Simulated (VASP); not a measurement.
A run of VASP 6.6.1 is set up as follows.

The input POSCAR:

```
GaAs
1.0
   -0.0424962764      2.8330850953      2.8330850953
    2.8330850953     -0.0424962764      2.8330850953
    2.7905888188      2.7905888188      0.0000000000
Ga As
1 1
Direct
   -0.0019506733     -0.0019506733      0.0019506733
    0.2519506733      0.2519506733      0.2480493267
```

File INCAR.step1:

```
PREC     = Accurate       # precision mode
ENCUT    = 520            # plane-wave cutoff, eV
EDIFF    = 1E-5           # SCF threshold, eV
ISMEAR   = 0              # smearing method
SIGMA    = 0.01           # smearing width, eV
LREAL    = F              # projectors in reciprocal space
LASPH    = T              # aspherical terms in the spheres
NELM     = 80             # most SCF steps
ALGO     = Normal         # electronic algorithm
ISIF     = 2              # what is computed and relaxed
LWAVE    = T              # write WAVECAR
LCHARG   = F              # write CHGCAR
GGA      = PE             # functional
NBANDS   = 16             # bands
KPAR     = 2
```

The input INCAR.step2:

```
PREC     = Accurate       # precision mode
ENCUT    = 520            # plane-wave cutoff, eV
EDIFF    = 1E-7           # SCF threshold, eV
ISMEAR   = 0              # smearing method
SIGMA    = 0.01           # smearing width, eV
LREAL    = F              # projectors in reciprocal space
LASPH    = T              # aspherical terms in the spheres
NELM     = 80             # most SCF steps
ALGO     = Normal         # electronic algorithm
ISIF     = 2              # what is computed and relaxed
LWAVE    = F              # write WAVECAR
LCHARG   = F              # write CHGCAR
GGA      = PE             # functional
LHFCALC  = T              # exact exchange
HFSCREEN = 0.2079         # screening, 1/A
PRECFOCK = Normal       
ISTART   = 1            
NBANDS   = 16             # bands
KPAR     = 2
```

File KPOINTS:

```
regular mesh
0
Gamma
  6 6 6
```

Potentials or basis: VASP PAW PBE potentials, release 64 (Ga_d, As).

The run is started by

```bash
$ cat potpaw_PBE.64/Ga_d/POTCAR potpaw_PBE.64/As/POTCAR > POTCAR
$ cp INCAR.step1 INCAR
$ mpirun -np 2 vasp_std > vasp.out
$ cp INCAR.step2 INCAR
$ mpirun -np 2 vasp_std > vasp.out
```

Q: Estimate the band gap on the k mesh.

A: 1.22 eV.

Q: What does it give for the pressure?

A: 0.5 GPa.

Forces in eV/Å, atoms in the order of the input:
```
Ga   0.000  0.000 -0.004
As   0.000  0.000  0.004
```

Caveat: the cell differs from its parent crystal (shear xy strain -3.0%); the PAW data sets were made with another functional, which shifts forces and pressure a little. A k mesh can miss the band edges.

Cost: the HSE06 single point behind this (2 atoms in its input) took 78 min of wall time on 2 MPI ranks of Intel Xeon Platinum 8259CL (Skylake/Cascade Lake). The host was shared, so the time is rough.
